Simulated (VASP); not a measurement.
Input of a VASP 6.6.1 run:

Contents of INCAR:

```
  PREC = Accurate
  ENCUT = 400
  EDIFF = 1E-6
  ISMEAR = -1
  SIGMA = 0.05
  LREAL = False
  LASPH = True
  NELM = 120
  ALGO = Normal
  ISIF = 2
  LWAVE = False
  LCHARG = False
  GGA = PS
  NBANDS = 26
  GGA_COMPAT = False
```

File KPOINTS:

```
Automatic mesh
0
Gamma
  4 4 2
```

The input POSCAR:

```
Cd2SeS
1.0
    4.3022250000      0.0000000000      0.0000000000
   -2.1511120000      3.7258360000      0.0000000000
    0.0000000000      0.0000000000      6.7469850000
Cd S Se
2 1 1
Direct
    0.6310520000      0.3071080000      0.4770560000
    0.3210410000      0.6424860000      0.9958820000
    0.3234340000      0.6605010000      0.3487000000
    0.6624770000      0.3250990000      0.8333030000
```

Potentials or basis: VASP PAW PBE potentials, release 64 (Cd, S, Se).

Run with:

```sh
$ cat potpaw_PBE.64/Cd/POTCAR potpaw_PBE.64/S/POTCAR potpaw_PBE.64/Se/POTCAR > POTCAR
$ mpirun -np 1 vasp_std > vasp.out
```

(1) Estimate the band gap on the k mesh.

(2) What does it give for the pressure?

(3) Estimate the largest force.

## Answers

(1) 0.67 eV, direct.

(2) 0.2 GPa.

(3) 2.001 eV/Å.

Caveat: the k points lie up to 0.47 Å⁻¹ apart; the PAW data sets were made with another functional, which shifts forces and pressure a little.

Run time: the PBEsol single point behind this (4 atoms in its input) needed 35 s of wall time on one MPI rank of Intel Xeon Platinum 8375C (Ice Lake). The host was shared with other jobs.
